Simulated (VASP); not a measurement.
# BP (F-43m) in VASP: notebook, part 2 of 2

VASP 6.6.1. Earlier steps stand in the parts before.

### 4 Elastic constants, LDA

This run uses another cell than the first one, of 10.70 Å³/atom, 0.927 times its volume.

The input, INCAR:

```
  PREC = Accurate
  ENCUT = 600
  EDIFF = 1E-8
  ISMEAR = 0
  SIGMA = 0.01
  LREAL = False
  LASPH = True
  NELM = 60
  ALGO = Normal
  ISIF = 3
  LWAVE = False
  LCHARG = False
  GGA = CA
  NBANDS = 11
  IBRION = 6
  NFREE = 2
  POTIM = 0.015
  NSW = 1
```

The input, KPOINTS:

```
regular mesh
0
Gamma
  10 10 10
```

The input, POSCAR:

```
BP
1.0
    0.0000000000      2.2034501388      2.2034501388
    2.2034501388      0.0000000000      2.2034501388
    2.2034501388      2.2034501388      0.0000000000
B P
1 1
Direct
    0.0000000000      0.0000000000      0.0000000000
    0.7500000000      0.7500000000      0.7500000000
```

Potentials or basis: VASP PAW LDA potentials, release 64 (B, P).

Command:

```
$ cat potpaw_LDA.64/B/POTCAR potpaw_LDA.64/P/POTCAR > POTCAR
$ mpirun -np 1 vasp_std > vasp.out
```

OUTCAR:

```text
PREC = Accurate
   ENCUT = 600
   EDIFF = 1E-8
   ISMEAR = 0
   LREAL = False
   LASPH = True
   NELM = 60
   ISIF = 3
   GGA = CA
   IBRION = 6
   NFREE = 2
   POTIM = 0.015
   NSW = 1

 ion  position               nearest neighbor table
   1  0.000  0.000  0.000-   2 1.91   2 1.91   2 1.91   2 1.91
   2  0.750  0.750  0.750-   1 1.91   1 1.91   1 1.91   1 1.91

  LATTYP: Found a face centered cubic cell.
 ALAT       =     4.4069002776

  Lattice vectors:

 A1 = (   0.0000000000,   2.2034501388,   2.2034501388)
 A2 = (   2.2034501388,   0.0000000000,   2.2034501388)
 A3 = (   2.2034501388,   2.2034501388,   0.0000000000)

[... 760 lines left out ...]
  --------------------------------------------------------------------------------
  x     0.00000     0.00000     0.00000     0.00000   -10.77183     0.00000
  y     0.00000     0.00000     0.00000     0.00000     0.00000   -10.77183
  z     0.00000     0.00000     0.00000   -10.77183     0.00000     0.00000

 INTERNAL STRAIN TENSOR FOR ION    2 for displacements in x,y,z  (eV/Angst):
          X           Y           Z          XY          YZ          ZX
  --------------------------------------------------------------------------------
  x     0.00000     0.00000     0.00000     0.00000    10.76370     0.00000
  y     0.00000     0.00000     0.00000     0.00000     0.00000    10.76370
  z     0.00000     0.00000     0.00000    10.76370     0.00000     0.00000

 Eigenvectors and eigenvalues of the dynamical matrix
 ----------------------------------------------------

   1 f  =   25.973297 THz   163.195039 2PiTHz  866.375935 cm-1   107.416877 meV
             X         Y         Z           dx          dy          dz
      0.000000  0.000000  0.000000    -0.000000    0.860983   -0.000000
      3.305175  3.305175  3.305175    -0.000000   -0.508634    0.000000
[... 21 lines left out ...]
   6 f/i=    0.000600 THz     0.003770 2PiTHz    0.020014 cm-1     0.002481 meV
             X         Y         Z           dx          dy          dz
      0.000000  0.000000  0.000000    -0.189692   -0.126669    0.454622
      3.305175  3.305175  3.305175    -0.321098   -0.214417    0.769553

--------------------------------------------------------------------------------------------------------

 ELASTIC MODULI CONTR FROM IONIC RELAXATION (kBar)
 Direction    XX          YY          ZZ          XY          YZ          ZX
 --------------------------------------------------------------------------------
 XX          -0.0000     -0.0000     -0.0000      0.0000     -0.0000      0.0000
 YY          -0.0000     -0.0000     -0.0000      0.0000      0.0000     -0.0000
 ZZ          -0.0000     -0.0000     -0.0000     -0.0000      0.0000      0.0000
 XY           0.0000      0.0000     -0.0000   -392.4981      0.0000      0.0000
 YZ          -0.0000      0.0000      0.0000      0.0000   -392.4981      0.0000
 ZX           0.0000     -0.0000      0.0000      0.0000      0.0000   -392.4981
 --------------------------------------------------------------------------------

 TOTAL ELASTIC MODULI (kBar)
 Direction    XX          YY          ZZ          XY          YZ          ZX
 --------------------------------------------------------------------------------
 XX        3948.9231   1088.2321   1088.2321      0.0000     -0.0000      0.0000
 YY        1088.2321   3948.9231   1088.2321      0.0000      0.0000     -0.0000
 ZZ        1088.2321   1088.2321   3948.9231     -0.0000      0.0000      0.0000
 XY           0.0000      0.0000     -0.0000   2139.6514     -0.0000     -0.0000
 YZ          -0.0000      0.0000      0.0000     -0.0000   2139.6514      0.0000
 ZX           0.0000     -0.0000      0.0000     -0.0000      0.0000   2139.6514
 --------------------------------------------------------------------------------
```

OSZICAR:

```text
N       E                     dE             d eps       ncg     rms          rms(c)
DAV:   1     0.109614717431E+02    0.10961E+02   -0.45398E+03  1034   0.750E+02
DAV:   2    -0.147042679826E+02   -0.25666E+02   -0.24393E+02  1372   0.121E+02
DAV:   3    -0.154028381802E+02   -0.69857E+00   -0.69662E+00  1304   0.175E+01
[... 170 lines left out ...]
DAV:   2    -0.143583378343E+02   -0.91818E-03   -0.11426E-02  4578   0.758E-01    0.129E-01
DAV:   3    -0.143582313177E+02    0.10652E-03   -0.19477E-04  4331   0.907E-02    0.232E-02
DAV:   4    -0.143582315422E+02   -0.22451E-06   -0.16871E-05  4661   0.296E-02    0.648E-03
DAV:   5    -0.143582305898E+02    0.95243E-06   -0.18857E-06  4394   0.782E-03    0.190E-03
DAV:   6    -0.143582305769E+02    0.12940E-07   -0.39785E-07  4593   0.376E-03    0.463E-04
DAV:   7    -0.143582305770E+02   -0.14563E-09   -0.25835E-08  3934   0.105E-03
  17 F= -.14358231E+02 E0= -.14358231E+02  d E =-.166511E-60
```

It took 8.2 min on 1 thread of Intel Xeon 6975P-C, shared host; peak memory 0.26 GiB.

What came out:

| Item | Value |
| --- | --- |
| Elastic constants C11, C12, C44 | 406, 120, 214 GPa |
| Voigt bulk modulus | 215 GPa |
| Highest phonon frequency at Γ, LO-TO splitting left out | 866 cm⁻¹ |

Phonon frequencies in cm⁻¹ (negative: imaginary):
| q point | frequencies |
| --- | --- |
| (0.000, 0.000, 0.000) | 0 0 0 866 866 866 |

Elastic tensor in Voigt notation (GPa, in the Cartesian axes of the cell as first typed):
```
406 120 120   0   0   0
120 406 120   0   0   0
120 120 406   0   0   0
  0   0   0 214   0   0
  0   0   0   0 214   0
  0   0   0   0   0 214
```

Clamped-ion elastic tensor (GPa):
```
406 120 120   0   0   0
120 406 120   0   0   0
120 120 406   0   0   0
  0   0   0 253   0   0
  0   0   0   0 253   0
  0   0   0   0   0 253
```

Note on the elastic constants: the cell is under a pressure of 10.9 GPa, the mean of the first three numbers on OUTCAR's first "in kB" line. By convention, VASP's IBRION = 6 tables give the curvature of the energy in logarithmic strain, while the moduli and stability follow from the slopes of stress against strain. In a stressed cell the two differ by the pressure in the nine constants of the upper-left block (C11, C12, …, C33). So 10.9 GPa was added to those nine, and the others, such as C44, are unchanged. That makes C11 406 GPa in place of 395, and the Voigt bulk modulus 215 GPa in place of 204. The table in the OUTCAR excerpt is as VASP printed it.

Caveat: the cell is under stress, which shifts elastic constants.

### 5 Elastic constants, LDA

This run uses another cell than the first one, of 11.02 Å³/atom, 0.954 times its volume.

The input, INCAR:

```
SYSTEM = BP
PREC = Accurate
ENCUT = 600
EDIFF = 1E-8
ISMEAR = 0
SIGMA = 0.01
LREAL = .FALSE.
LASPH = .TRUE.
NELM = 100
ALGO = Normal
ISIF = 3
LWAVE = .FALSE.
LCHARG = .FALSE.
GGA = CA
NBANDS = 11
IBRION = 6
NFREE = 2
POTIM = 0.015
NSW = 1
```

The input, KPOINTS:

```
Automatic mesh
0
G
  10 10 10
  0 0 0
```

The input, POSCAR:

```
BP
1.0
    0.0000000000      2.2250781898      2.2250781898
    2.2250781898      0.0000000000      2.2250781898
    2.2250781898      2.2250781898      0.0000000000
B P
1 1
Direct
    0.0000000000      0.0000000000      0.0000000000
    0.7500000000      0.7500000000      0.7500000000
```

Command:

```
$ cat potpaw_LDA.64/B/POTCAR potpaw_LDA.64/P/POTCAR > POTCAR
$ mpirun -np 1 vasp_std > vasp.out
```

It took 8.7 min on 1 thread of Intel Xeon 6975P-C, shared host; peak memory 0.26 GiB.

It converged, with:

* Elastic constants C11, C12, C44: 380, 100, 204 GPa
* Voigt bulk modulus: 194 GPa
* Highest phonon frequency at Γ, LO-TO splitting left out: 842 cm⁻¹

Phonon frequencies in cm⁻¹ (negative: imaginary):
```csv
q point,frequencies
"(0.000, 0.000, 0.000)",0 0 0 842 842 842
```

Elastic tensor in Voigt notation (GPa, in the Cartesian axes of the cell as first typed):
```
380 100 100   0   0   0
100 380 100   0   0   0
100 100 380   0   0   0
  0   0   0 204   0   0
  0   0   0   0 204   0
  0   0   0   0   0 204
```

Clamped-ion elastic tensor (GPa):
```
380 100 100   0   0   0
100 380 100   0   0   0
100 100 380   0   0   0
  0   0   0 234   0   0
  0   0   0   0 234   0
  0   0   0   0   0 234
```

Note on the elastic constants: here the cell is under a pressure of 4.9 GPa, so 4.9 GPa was added to the nine constants of the upper-left block (C11, C12, …, C33). That makes C11 380 GPa in place of 376, and the Voigt bulk modulus 194 GPa in place of 189.

Caveat: the cell is under stress, which shifts elastic constants.
